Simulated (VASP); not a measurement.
Set up this calculation in VASP 6.6.1, as the native input.

```yaml
Task: relaxation of cell and atoms
Functional: PBEsol
Potentials_or_basis: VASP PAW PBE potentials, release 64 (C, O)
Cutoff: 600 eV
k_mesh: 4 × 4 × 4
Occupations: gaussian, width 0.1 eV
Spin: no spin polarisation
Target_pressure: 3.45 GPa
Dipole_correction: no
Further_INCAR_settings: ALGO = Normal; EDIFF = 1e-07; IBRION = 2; EDIFFG = -0.05; NSW = 80; ISIF = 3
```

The structure of CO2 lies in POSCAR:

```
CO2
1.0
    5.6300000000      0.0000000000      0.0000000000
    0.0000000000      5.6300000000      0.0000000000
    0.0000000000      0.0000000000      5.6300000000
C O
4 8
Direct
    0.0000000000      0.0000000000      0.0000000000
    0.5000000000      0.0000000000      0.5000000000
    0.5000000000      0.5000000000      0.0000000000
    0.0000000000      0.5000000000      0.5000000000
    0.1080000000      0.1080000000      0.1080000000
    0.3920000000      0.8920000000      0.6080000000
    0.6080000000      0.3920000000      0.8920000000
    0.8920000000      0.6080000000      0.3920000000
    0.8920000000      0.8920000000      0.8920000000
    0.6080000000      0.1080000000      0.3920000000
    0.3920000000      0.6080000000      0.1080000000
    0.1080000000      0.3920000000      0.6080000000
```

The input as run:

INCAR

```
SYSTEM = CO2
PREC     = Accurate       ! precision mode
ENCUT    = 600            ! plane-wave cutoff, eV
EDIFF    = 1E-7           ! SCF threshold, eV
ISMEAR   = 0              ! smearing method
SIGMA    = 0.1            ! smearing width, eV
LREAL    = .False.        ! projectors in reciprocal space
LASPH    = .True.         ! aspherical terms in the spheres
NELM     = 80             ! most SCF steps
ALGO     = Normal         ! electronic algorithm
ISIF     = 3              ! what is computed and relaxed
LWAVE    = .False.        ! write WAVECAR
LCHARG   = .False.        ! write CHGCAR
GGA      = PS             ! functional
IBRION   = 2              ! ionic algorithm
NSW      = 80             ! ionic steps
EDIFFG   = -0.05          ! ionic threshold
PSTRESS  = 34.5
```

KPOINTS

```
Automatic mesh
0
Gamma
  4 4 4
  0 0 0
```

Potentials or basis: VASP PAW PBE potentials, release 64 (C, O).

Command:

```sh
$ cat potpaw_PBE.64/C/POTCAR potpaw_PBE.64/O/POTCAR > POTCAR
$ mpirun -np 1 vasp_std > vasp.out
```

It gave:

```yaml
Relaxed_volume: 11.77 Å³/atom
Relaxed_cell: a = 5.208 Å, b = 5.208 Å, c = 5.208 Å, α = 90.00°, β = 90.00°, γ = 90.00°
Space_group_after_relaxing_to_0.1_Å: Pa-3 (No. 205)
Energy_change_on_relaxing_the_run_minimises_the_enthalpy: -641.2 meV/atom
Ionic_steps: 21
Pressure_after_relaxing: 3.5 GPa
Largest_force_after_relaxing: 0.034 eV/Å
Band_gap_on_the_k_mesh: 6.90 eV
```

Caveat: the cell is relaxed towards a set pressure, so the run minimises the enthalpy, not the energy; the volume moved by over 15 % at a fixed basis, so the end points are rough; this functional lacks dispersion, which holds the molecules together, so the pressure and a relaxed volume are unreliable; the PAW data sets were made with another functional, which shifts forces and pressure a little; the relaxation stopped at a loose force limit of 0.05 eV/Å, so its end isn't a converged minimum.

Run time: 12 min on 1 thread of Intel(R) Xeon(R) 6975P-C (Granite Rapids) (shared host), peak memory 0.36 GiB.
